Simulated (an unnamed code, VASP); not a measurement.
## One calculation of RbAgBr2, two programs

Contents of POSCAR:

```
RbAgBr2
1.0
    4.5179929797      0.0000000000      0.0000000000
    0.0000000000      4.5179929797      0.0000000000
    0.0000000000      0.0000000000      6.3563246931
Rb Br Ag
1 2 1
Direct
    0.0000000000      0.0000000000      0.0000000000
    0.0000000000      0.0000000000      0.5000000000
    0.5000000000      0.5000000000      0.0000000000
    0.5000000000      0.5000000000      0.5000000000
```

Contents of INCAR.step1:

```
SYSTEM = RbAgBr2
  PREC = Accurate
  ENCUT = 520
  EDIFF = 1E-5
  ISMEAR = 0
  SIGMA = 0.01
  LREAL = .FALSE.
  LASPH = .TRUE.
  NELM = 60
  ALGO = Normal
  ISIF = 2
  LWAVE = .TRUE.
  LCHARG = .FALSE.
  GGA = PE
  NBANDS = 25
```

The input INCAR.step2:

```
SYSTEM = RbAgBr2
  PREC = Accurate
  ENCUT = 520
  EDIFF = 1E-6
  ISMEAR = 0
  SIGMA = 0.01
  LREAL = .FALSE.
  LASPH = .TRUE.
  NELM = 60
  ALGO = Normal
  ISIF = 2
  LWAVE = .FALSE.
  LCHARG = .FALSE.
  GGA = PE
  LHFCALC = .TRUE.
  AEXX = 0.2
  PRECFOCK = Normal
  ISTART = 1
  NBANDS = 25
```

The input KPOINTS:

```
Automatic mesh
0
G
  4 4 2
  0 0 0
```

Input for the unnamed code:

```yaml
crystal:
  lattice:
    - [4.5179929797, 0.0, 0.0]
    - [0.0, 4.5179929797, 0.0]
    - [0.0, 0.0, 6.3563246931]
  atoms:
    - { symbol: Rb, position: [0.0, 0.0, 0.0] }
    - { symbol: Br, position: [0.0, 0.0, 0.5] }
    - { symbol: Ag, position: [0.5, 0.5, 0.5] }
    - { symbol: Br, position: [0.5, 0.5, 0.0] }
kpoints:
  mp_grid: { grid: [4, 4, 2] }
hamiltonian:
  xc: { exchange: pbe, correlation: pbe, exx: { coeff: 0.2 } }
scf:
  occupations: { method: fixed }
  n_extra_bands: 5
output:
  forces: true
  stress: true
  eigenvalues: true
```

Alike in both runs: task single point; functional PBE-based global hybrid with 20 % exact exchange with a share of 0.2 of exact exchange; k mesh 4 × 4 × 2; no spin polarisation.

```csv
,VASP,unnamed code
version,VASP 6.6.1,unnamed code
potentials or method,"VASP PAW PBE potentials, release 64 (Rb_sv, Br, Ag)",plane waves
plane-wave cutoff (eV),520,420
occupations,"gaussian, width 0.01 eV",fixed
valence electrons in the cell,34,42
```

The unnamed code gave:

| Quantity | Value |
| --- | --- |
| gap on the k mesh at the Fermi level (eV) | 2.79 |
| pressure (GPa) | 0.7 |

What did VASP give for the same quantities?

gap on the k mesh at the Fermi level (eV): 2.80; pressure (GPa): 0.6.

VASP's potentials were made for PBE, not for PBE-based global hybrid with 20 % exact exchange. VASP's potentials hold 34 valence electrons a cell and the unnamed code's 42, so a difference there can come from the potentials and not from the codes. The unnamed code's warnings: stress exchange threshold loose, stress scf threshold loose.

The k mesh is coarse, so the values compare programs but aren't converged.

Run times:

- unnamed code: 28 s of wall time on 4 threads of an Arm Neoverse N1, started by `dft run input.yaml --threads 4 --pin off --max-ram 3686MiB --backend cpu --events-out ev --progress --plain --runs-dir out`.

Each time is that of a single run on a shared host, so it is rough. A run may also have computed things that aren't shown. The unnamed code was a development build.
